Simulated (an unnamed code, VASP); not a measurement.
## One calculation of Ta2AlN3, two programs

```
Ta Al N
1.0
     5.46033    0.00000    0.00000
    -2.73017    4.72879    0.00000
     0.00000    0.00000    2.83901
Ta Al N
2 1 3
Direct
  0.33333 0.66667 0.50000
  0.66667 0.33333 0.50000
  0.00000 0.00000 0.00000
  0.50000 0.00000 0.00000
  0.50000 0.50000 0.00000
  0.00000 0.50000 0.00000
```

Alike in both runs: functional PBE; k mesh 12 × 12 × 14; occupations gaussian, width 0.1 eV; no spin polarisation.

The unnamed code relaxed the structure, and its values are those at the end. VASP's run is a single point on that final structure, the one shown.

|  | VASP | unnamed code |
| --- | --- | --- |
| version | VASP 6.6.1 | unnamed code |
| potentials or method | VASP PAW PBE potentials, release 64 (Ta_sv_GW, Al, N) | scalar-relativistic, plane waves, PAW |
| plane-wave cutoff (eV) | 700 | 420 |
| valence electrons in the cell | 44 | 44 |

|  | VASP | unnamed code | unnamed code less VASP |
| --- | --- | --- | --- |
| gap on the k mesh at the Fermi level (eV) | none | none | - |
| pressure (GPa) | 0.0 | 0.0 | +0.01 |

A gap of «none» marks a metal or a gap that the smearing closes.

Neither program's run includes spin-orbit coupling.

Time and hardware:

- unnamed code: 32 s of wall time on 1 thread of an Intel Xeon 6975P-C (Granite Rapids), started by `dft run input.yaml --threads 1 --pin off --max-ram 2560MiB --backend cpu --events-out ev --progress --plain --runs-dir out`.

Each time is that of a single run on a shared host, so it is rough. The unnamed code's time covers its whole relaxation, of 4 steps. The unnamed code was a development build. These times show the scale of the cost.
